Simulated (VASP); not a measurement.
Wanted: the native input for a VASP 6.6.1 run.

- Task: single point
- Functional: PBE
- Potentials or basis: VASP PAW PBE potentials, release 64 (Ge_d, Mo_sv)
- Cutoff: 520 eV
- k mesh: 4 × 4 × 4
- Occupations: gaussian, width 0.1 eV
- Spin: no spin polarisation
- Dipole correction: no
- Further INCAR settings: ALGO = Fast; EDIFF = 1e-06; NBANDS = 58

The structure of Ge6Mo lies in POSCAR:

```
Ge6Mo
1.0
   -3.5454074100      3.5454074100      3.5454074100
    3.5454074100     -3.5454074100      3.5454074100
    3.5454074100      3.5454074100     -3.5454074100
Ge Mo
6 1
Direct
    0.0000000000      0.2915476600      0.2915476600
    0.0000000000      0.7084523400      0.7084523400
    0.2915476600      0.0000000000      0.2915476600
    0.7084523400      0.0000000000      0.7084523400
    0.2915476600      0.2915476600      0.0000000000
    0.7084523400      0.7084523400      0.0000000000
    0.0000000000      0.0000000000      0.0000000000
```

The cell was built from a structure type or drawn by symmetry, and may not be a known phase.

The input as run:

INCAR

```
ALGO = Fast
EDIFF = 1E-6
ENCUT = 520
GGA = PE
ISIF = 2
ISMEAR = 0
LASPH = True
LCHARG = False
LREAL = False
LWAVE = False
NBANDS = 58
NELM = 100
PREC = Accurate
SIGMA = 0.1
```

KPOINTS

```
k-points
0
Gamma
  4 4 4
```

Potentials or basis: VASP PAW PBE potentials, release 64 (Ge_d, Mo_sv).

The run is started by

```bash
$ cat potpaw_PBE.64/Ge_d/POTCAR potpaw_PBE.64/Mo_sv/POTCAR > POTCAR
$ mpirun -np 1 vasp_std > vasp.out
```

It gave:

The pressure is 33.7 GPa. The largest force is 10.712 eV/Å. The band gap on the k mesh is zero (bands 49 and 50 overlap by 0.74 eV).

Caveat: the cell stands under pressure; forces of over 1 eV/Å act on the atoms, so gaps and moduli don't describe the material at rest.

Run time: 87 s on 1 thread of AMD EPYC 9R45 96-Core Processor (Zen 5) (shared host), peak memory 0.32 GiB.
